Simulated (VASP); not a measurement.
# MgB2 (P6/mmm) in VASP: notebook

The runs below take MgB2 through single point, with PBE.

All numbers are computed with VASP 6.6.1; they aren't measurements. Logs are shortened: lines on timing, memory, paths and dates and some standing lists are left out, and cuts for length are marked.

## Step 1: The cell of the first run

It takes space group P6/mmm (No. 191, hexagonal). Conventional cell: a = 3.085 Å, b = 3.085 Å, c = 3.523 Å, α = 90.00°, β = 90.00°, γ = 120.00°. Mg (site symmetry 6/mmm) has 12 B at 2.51 Å and 6 Mg at 3.08 to 3.09 Å within 3.3 Å. B (site symmetry -6m2) has 3 B at 1.78 Å within 2.4 Å.

## Step 2: Single point, PBE

Input file INCAR:

```
ALGO = Normal
EDIFF = 1E-6
ENCUT = 600
GGA = PE
GGA_COMPAT = F
ISIF = 2
ISMEAR = 0
LASPH = T
LCHARG = F
LREAL = F
LWAVE = F
NBANDS = 11
NELM = 120
PREC = Accurate
SIGMA = 0.1
```

Input file KPOINTS:

```
k-points
0
Gamma
  21 21 16
```

Input file POSCAR:

```
MgB2
1.0
    3.0850000000      0.0000000000      0.0000000000
   -1.5425000000      2.6716883707      0.0000000000
    0.0000000000      0.0000000000      3.5230000000
Mg B
1 2
Direct
    0.0000000000      0.0000000000      0.0000000000
    0.3333333333      0.6666666667      0.5000000000
    0.6666666667      0.3333333333      0.5000000000
```

Potentials or basis: VASP PAW PBE potentials, release 64 (Mg, B).

The run is started by

```console
$ cat potpaw_PBE.64/Mg/POTCAR potpaw_PBE.64/B/POTCAR > POTCAR
$ mpirun -np 1 vasp_std > vasp.out
```

OUTCAR:

```text
EDIFF = 1E-6
   ENCUT = 600
   GGA = PE
   ISIF = 2
   ISMEAR = 0
   LASPH = T
   LREAL = F
   NELM = 120
   PREC = Accurate

 ion  position               nearest neighbor table
   1  0.000  0.000  0.000-   2 2.51   3 2.51   2 2.51   3 2.51   3 2.51   3 2.51   2 2.51   2 2.51
                             3 2.51   3 2.51   2 2.51   2 2.51
   2  0.333  0.667  0.500-   3 1.78   3 1.78   3 1.78   1 2.51   1 2.51   1 2.51   1 2.51   1 2.51
                             1 2.51
   3  0.667  0.333  0.500-   2 1.78   2 1.78   2 1.78   1 2.51   1 2.51   1 2.51   1 2.51   1 2.51
                             1 2.51

  LATTYP: Found a hexagonal cell.
 ALAT       =     3.0850000000
 C/A-ratio  =     1.1419773096

  Lattice vectors:

 A1 = (   3.0850000000,   0.0000000000,   0.0000000000)
 A2 = (  -1.5425000000,   2.6716883707,   0.0000000000)
 A3 = (   0.0000000000,   0.0000000000,   3.5230000000)

Analysis of symmetry for initial positions (statically):
=====================================================================
 Subroutine PRICEL returns:
 Original cell was already a primitive cell.

 Routine SETGRP: Setting up the symmetry group for a
 hexagonal supercell.

 Subroutine GETGRP returns: Found 24 space group operations
 (whereof 24 operations were pure point group operations)
 out of a pool of 24 trial point group operations.

The static configuration has the point symmetry D_6h.

Analysis of symmetry for dynamics (positions and initial velocities):
=====================================================================
 Subroutine PRICEL returns:
 Original cell was already a primitive cell.

 Routine SETGRP: Setting up the symmetry group for a
 hexagonal supercell.

 Subroutine GETGRP returns: Found 24 space group operations
 (whereof 24 operations were pure point group operations)
 out of a pool of 24 trial point group operations.

The dynamic configuration has the point symmetry D_6h.

 Subroutine INISYM returns: Found 24 space group operations
 (whereof 24 operations are pure point group operations),
 and found     1 'primitive' translations

----------------------------------------------------------------------------------------

                                     Primitive cell

  volume of cell :      29.0371

  direct lattice vectors                    reciprocal lattice vectors
     3.085000000  0.000000000  0.000000000     0.324149109  0.187147575  0.000000000
    -1.542500000  2.671688371  0.000000000     0.000000000  0.374295150  0.000000000
     0.000000000  0.000000000  3.523000000     0.000000000  0.000000000  0.283848992

  length of vectors
     3.085000000  3.085000000  3.523000000     0.374295150  0.374295150  0.283848992

  position of ions in fractional coordinates (direct lattice)
     0.000000000  0.000000000  0.000000000
     0.333333333  0.666666667  0.500000000
     0.666666667  0.333333333  0.500000000

  ion indices of the primitive-cell ions
   primitive index   ion index
                 1           1
                 2           2
                 3           3

----------------------------------------------------------------------------------------

 KPOINTS: k-points

Automatic generation of k-mesh.
 Grid dimensions read from file:
 generate k-points for:   21   21   16

 Generating k-lattice:

  Cartesian coordinates                     Fractional coordinates (reciprocal lattice)
     0.015435672  0.008911789  0.000000000     0.047619048  0.000000000  0.000000000
     0.000000000  0.017823579  0.000000000     0.000000000  0.047619048  0.000000000
     0.000000000  0.000000000  0.017740562     0.000000000  0.000000000  0.062500000

  Length of vectors
     0.017823579  0.017823579  0.017740562

  Shift w.r.t. Gamma in fractional coordinates (k-lattice)
     0.000000000  0.000000000  0.000000000

 Subroutine IBZKPT returns following result:
 ===========================================

 Found    432 irreducible k-points:

 Following reciprocal coordinates:
            Coordinates               Weight
  0.000000  0.000000  0.000000      1.000000
  0.047619  0.000000  0.000000      6.000000
  0.095238  0.000000  0.000000      6.000000
  0.142857  0.000000  0.000000      6.000000
  0.190476  0.000000  0.000000      6.000000
  0.238095  0.000000  0.000000      6.000000
[... 16 lines left out ...]
  0.142857  0.095238  0.000000     12.000000
  0.190476  0.095238  0.000000     12.000000
 [... further k-points ...]
   k-points           NKPTS =    432   k-points in BZ     NKDIM =    432   number of bands    NBANDS=     11
   number of dos      NEDOS =    301   number of ions     NIONS =      3
   total plane-waves  NPLWV =  21952
   dimension x,y,z NGX =    28 NGY =   28 NGZ =   28
   dimension x,y,z NGXF=    56 NGYF=   56 NGZF=   56
   ions per type =               1   2
   NGX,Y,Z   is equivalent  to a cutoff of  15.09, 15.09, 13.21 a.u.
   NGXF,Y,Z  is equivalent  to a cutoff of  30.18, 30.18, 26.43 a.u.
 SYSTEM =  unknown system
   PREC   = accura    normal or accurate (medium, high low for compatibility)
   ISTART =      0    job   : 0-new  1-cont  2-samecut
   ICHARG =      2    charge: 1-file 2-atom 10-const
   ISPIN  =      1    spin polarized calculation?
   LNONCOLLINEAR =      F non collinear calculations
   LSORBIT =      F    spin-orbit coupling
   LASPH  =      T    aspherical Exc in radial PAW
   ENCUT  =  600.0 eV  44.10 Ry    6.64 a.u.   6.16  6.16  7.04*2*pi/ulx,y,z
   NELM   =    120;   NELMIN=  2; NELMDL= -5     # of ELM steps
   EDIFF  = 0.1E-05   stopping-criterion for ELM
   LREAL  =      F    real-space projection
   EDIFFG = 0.1E-04   stopping-criterion for IOM
   NSW    =      0    number of steps for IOM
   IBRION =     -1    ionic relax: 0-MD 1-quasi-New 2-CG
   NFREE  =      0    steps in history (QN), initial steepest desc. (CG)
   ISIF   =      2    stress and relaxation
   ISYM   =      2    0-nonsym 1-usesym 2-fastsym
   POTIM  = 0.5000    time-step for ionic-motion
   TEBEG  =    0.0;   TEEND  =   0.0 temperature during run
   PSTRESS=    0.0 pullay stress
   NELECT =       8.0000    total number of electrons
   NUPDOWN=      -1.0000    fix difference up-down
   EMIN   =  10.00;   EMAX   =-10.00  energy-range for DOS
   EFERMI =   0.00;   METHOD = LEGACY
   ISMEAR =     0;   SIGMA  =   0.10  broadening in eV -4-tet -1-fermi 0-gaus
   EFERMI_NEDOS =   21; number of points for ismear=-14 and -15
   IALGO  =     38    algorithm
   IMIX   =      4    mixing-type and parameters
     AMIX     =   0.40;   BMIX     =  1.00
     AMIX_MAG =   1.60;   BMIX_MAG =  1.00
  volume/ion in A,a.u.               =       9.68        65.32
  Fermi-wavevector in a.u.,A,eV,Ry     =   1.065255  2.013040 15.439462  1.134768
  Thomas-Fermi vector in A             =   2.200801
   LORBIT       =      0    0 simple, 1 ext, 2 COOP (PROOUT), +10 PAW based schemes
   GGA     = PE    functional components
   LHFCALC =     F    Hartree Fock is set to
   AEXX    =    0.0000 exact exchange contribution
   IVDW    =     0    specifies the selected vdW correction
   LEPSILON=     F    determine dielectric tensor
   LRPA    =     F    only Hartree local field effects (RPA)
 non-spin polarized calculation
 Gauss-broadening in eV      SIGMA  =   0.10
  energy-cutoff  :      600.00
  volume of cell :       29.04
 maximum number of plane-waves:       986
 NGX is ok and might be reduce to    28

 number of electron       8.0000000 magnetization

 Free energy of the ion-electron system (eV)
  ---------------------------------------------------
  ext. energy  EPLUGINS =         0.00000000
  ---------------------------------------------------
  free energy    TOTEN  =       -15.32587268 eV

  energy without entropy =      -15.32196588  energy(sigma->0) =      -15.32391928

 E-fermi :   5.2321     XC(G=0): -10.9120

 val. band max:        5.2272879271   @ k =   0.1429   0.0000   0.4375
 cond. band min:       5.2337711240   @ k =   0.0476   0.0476   0.2500
 fundamental gap:      0.0064831969
 Fermi energy:         5.2321402152

 k-point     1 :       0.0000    0.0000    0.0000
  band No.  band energies     occupation
      1      -7.1569      2.00000
      2       2.3252      2.00000
      3       5.6122      0.00000
      4       5.6122      0.00000
      5       6.9184      0.00000
      6      11.5536      0.00000
      7      11.5536      0.00000
      8      13.3316      0.00000
      9      15.1852      0.00000
     10      17.9097      0.00000
     11      21.4083      0.00000

 k-point     2 :       0.0476    0.0000    0.0000
  band No.  band energies     occupation
      1      -7.1176      2.00000
      2       2.3636      2.00000
      3       5.4016      0.01656
      4       5.5135      0.00007
      5       6.9529      0.00000
      6      11.5344      0.00000
      7      11.7319      0.00000
      8      13.4180      0.00000
      9      15.0428      0.00000
     10      18.1141      0.00000
     11      21.1942      0.00000

 k-point     3 :       0.0952    0.0000    0.0000
  band No.  band energies     occupation
      1      -6.9996      2.00000
      2       2.4787      2.00000
      3       4.8307      2.00000
      4       5.2514      0.78581
      5       7.0603      0.00000
      6      11.4266      0.00000
      7      12.2319      0.00000
      8      13.6876      0.00000
      9      14.6324      0.00000
     10      18.6850      0.00000
     11      20.6765      0.00000

 k-point     4 :       0.1429    0.0000    0.0000
  band No.  band energies     occupation
      1      -6.8036      2.00000
      2       2.6697      2.00000
      3       4.0260      2.00000
      4       4.8961      2.00000
      5       7.2414      0.00000
      6      11.2068      0.00000
      7      12.9797      0.00000
      8      13.9987      0.00000
      9      14.0749      0.00000
     10      19.5234      0.00000
     11      20.0865      0.00000

 k-point     5 :       0.1905    0.0000    0.0000
  band No.  band energies     occupation
      1      -6.5301      2.00000
      2       2.9348      2.00000
      3       3.0976      2.00000
      4       4.5111      2.00000
      5       7.4915      0.00000
      6      10.9285      0.00000
      7      13.2023      0.00000
      8      13.9052      0.00000
      9      14.4163      0.00000
     10      19.6033      0.00000
     11      19.9773      0.00000
[... 211 lines left out ...]
 k-point    21 :       0.4762    0.0476    0.0000
  band No.  band energies     occupation
      1      -3.2535      2.00000
      2      -2.5418      2.00000
      3       2.8924      2.00000
      4       5.5054      0.00011
      5       8.3204      0.00000
      6       9.3353      0.00000
      7      10.6065      0.00000
      8      12.3920      0.00000
      9      17.2676      0.00000
     10      18.7037      0.00000
     11      20.0170      0.00000

 k-point    22 :       0.0952    0.0952    0.0000
  band No.  band energies     occupation
      1      -6.6862      2.00000
      2       2.7838      2.00000
      3       3.7707      2.00000
      4       4.4771      2.00000
      5       7.3715      0.00000
      6      11.6412      0.00000
      7      12.5088      0.00000
      8      13.6640      0.00000
      9      14.6400      0.00000
     10      19.8948      0.00000
     11      19.8971      0.00000

 k-point    23 :       0.1429    0.0952    0.0000
  band No.  band energies     occupation
      1      -6.4133      2.00000
      2       2.9971      2.00000
      3       3.0481      2.00000
      4       3.9752      2.00000
      5       7.6409      0.00000
      6      11.5981      0.00000
      7      12.8734      0.00000
      8      12.9315      0.00000
      9      15.2421      0.00000
     10      18.9681      0.00000
     11      19.6703      0.00000

 k-point    24 :       0.1905    0.0952    0.0000
  band No.  band energies     occupation
      1      -6.0644      2.00000
      2       2.1073      2.00000
      3       3.3836      2.00000
      4       3.5328      2.00000
      5       7.9742      0.00000
      6      11.3693      0.00000
      7      12.1024      0.00000
      8      13.4304      0.00000
      9      15.6967      0.00000
     10      18.1920      0.00000
     11      19.3911      0.00000

 [... further k-points ...]

------------------------ aborting loop because EDIFF is reached ----------------------------------------

  FORCE on cell =-STRESS in cart. coord.  units (eV):
  Direction    XX          YY          ZZ          XY          YZ          ZX
  --------------------------------------------------------------------------------------
  -------------------------------------------------------------------------------------
  Total       -0.3069104     -0.3069104     -0.1029202      0.0000000     -0.0000000      0.0000000
  in kB      -16.9343521    -16.9343521     -5.6788111      0.0000000     -0.0000000      0.0000000
  external PRESSURE =     -13.1825051 kB  Pullay stress =       0.0000000 kB

 VOLUME and BASIS-vectors are now :
 -----------------------------------------------------------------------------
  energy-cutoff  :      600.00
  volume of cell :       29.04
      direct lattice vectors                 reciprocal lattice vectors
     3.085000000  0.000000000  0.000000000     0.324149109  0.187147575  0.000000000
    -1.542500000  2.671688371  0.000000000     0.000000000  0.374295150  0.000000000
     0.000000000  0.000000000  3.523000000     0.000000000  0.000000000  0.283848992

 POSITION                                       TOTAL-FORCE (eV/Angst)
 -----------------------------------------------------------------------------------
      0.00000      0.00000      0.00000         0.000000     -0.000000     -0.000000
     -0.00000      1.78113      1.76150         0.000000     -0.000000      0.000000
      1.54250      0.89056      1.76150        -0.000000      0.000000     -0.000000
 -----------------------------------------------------------------------------------
    total drift:                                0.000000      0.000000     -0.000000

  FREE ENERGIE OF THE ION-ELECTRON SYSTEM (eV)
  ---------------------------------------------------
  free  energy   TOTEN  =       -15.3258726810 eV

  energy  without entropy=      -15.3219658850  energy(sigma->0) =      -15.32391928
```

It took 2.4 min on 1 thread of Intel Xeon 8481C, shared host; peak memory 0.31 GiB.

Results:

```yaml
Free_energy: -15.3259 eV
Pressure: -1.3 GPa
Band_gap_on_the_k_mesh: zero (bands 4 and 5 overlap by 3.80 eV)
```

Stress tensor (GPa, compression positive):
```
-1.69  0.00  0.00
 0.00 -1.69  0.00
 0.00  0.00 -0.57
```

Levels at points of the mesh, in eV from the Fermi level:
| k point | band 1 | band 2 | band 3 | band 4 | band 5 | band 6 | band 7 | band 8 |
| --- | --- | --- | --- | --- | --- | --- | --- | --- |
| (0.00, 0.00, 0.00) | -12.39 | -2.91 | 0.38 | 0.38 | 1.69 | 6.32 | 6.32 | 8.10 |
| (0.00, 0.00, 0.50) | -11.12 | -7.39 | 0.75 | 0.75 | 6.65 | 6.65 | 7.97 | 9.86 |

## Step 3: Single point, PBE

Input file INCAR:

```
SYSTEM = MgB2
PREC     = Accurate       ! precision mode
ENCUT    = 600            ! plane-wave cutoff, eV
EDIFF    = 1E-6           ! SCF threshold, eV
ISMEAR   = 0              ! smearing method
SIGMA    = 0.1            ! smearing width, eV
LREAL    = .False.        ! projectors in reciprocal space
LASPH    = .True.         ! aspherical terms in the spheres
NELM     = 120            ! most SCF steps
ALGO     = Normal         ! electronic algorithm
ISIF     = 2              ! what is computed and relaxed
LWAVE    = .False.        ! write WAVECAR
LCHARG   = .False.        ! write CHGCAR
GGA      = PE             ! functional
NBANDS   = 11             ! bands
GGA_COMPAT= .False.
```

Input file KPOINTS:

```
regular mesh
0
Gamma
  9 9 6
  0 0 0
```

POSCAR is that of step 2.

Potentials or basis: VASP PAW PBE potentials, release 64 (Mg, B).

The run is started by

```console
$ cat potpaw_PBE.64/Mg/POTCAR potpaw_PBE.64/B/POTCAR > POTCAR
$ mpirun -np 1 vasp_std > vasp.out
```

OUTCAR:

```text
SYSTEM = MgB2
   PREC = Accurate
   ENCUT = 600
   EDIFF = 1E-6
   ISMEAR = 0
   LREAL = .False.
   LASPH = .True.
   NELM = 120
   ISIF = 2
   GGA = PE

 ion  position               nearest neighbor table
   1  0.000  0.000  0.000-   2 2.51   3 2.51   2 2.51   3 2.51   3 2.51   3 2.51   2 2.51   2 2.51
                             3 2.51   3 2.51   2 2.51   2 2.51
   2  0.333  0.667  0.500-   3 1.78   3 1.78   3 1.78   1 2.51   1 2.51   1 2.51   1 2.51   1 2.51
                             1 2.51
   3  0.667  0.333  0.500-   2 1.78   2 1.78   2 1.78   1 2.51   1 2.51   1 2.51   1 2.51   1 2.51
                             1 2.51

[... 536 lines left out ...]
  --------------------------------------------------------------------------------------
  -------------------------------------------------------------------------------------
  Total       -0.3463947     -0.3463947     -0.0138257      0.0000000      0.0000000     -0.0000000
  in kB      -19.1129695    -19.1129695     -0.7628596      0.0000000      0.0000000     -0.0000000
  external PRESSURE =     -12.9962662 kB  Pullay stress =       0.0000000 kB

 VOLUME and BASIS-vectors are now :
 -----------------------------------------------------------------------------
  energy-cutoff  :      600.00
  volume of cell :       29.04
      direct lattice vectors                 reciprocal lattice vectors
     3.085000000  0.000000000  0.000000000     0.324149109  0.187147575  0.000000000
    -1.542500000  2.671688371  0.000000000     0.000000000  0.374295150  0.000000000
     0.000000000  0.000000000  3.523000000     0.000000000  0.000000000  0.283848992

 POSITION                                       TOTAL-FORCE (eV/Angst)
 -----------------------------------------------------------------------------------
      0.00000      0.00000      0.00000        -0.000000     -0.000000     -0.000000
     -0.00000      1.78113      1.76150        -0.000000      0.000000      0.000000
      1.54250      0.89056      1.76150         0.000000      0.000000     -0.000000
 -----------------------------------------------------------------------------------
    total drift:                                0.000000      0.000000     -0.000000

  FREE ENERGIE OF THE ION-ELECTRON SYSTEM (eV)
  ---------------------------------------------------
  free  energy   TOTEN  =       -15.3260294503 eV

  energy  without entropy=      -15.3207483142  energy(sigma->0) =      -15.32338888
```

Run time: 22 s. Hardware: 1 thread of Intel Xeon 8481C, shared host; peak memory 0.16 GiB.

What came out:

```yaml
Free_energy: -15.3260 eV
Pressure: -1.3 GPa
Band_gap_on_the_k_mesh: zero (bands 4 and 5 overlap by 3.79 eV)
```

Stress tensor (GPa, compression positive):
```
-1.91  0.00  0.00
 0.00 -1.91  0.00
 0.00  0.00 -0.08
```

The gap in the log of VASP goes by the Fermi energy; the results here count the filled bands.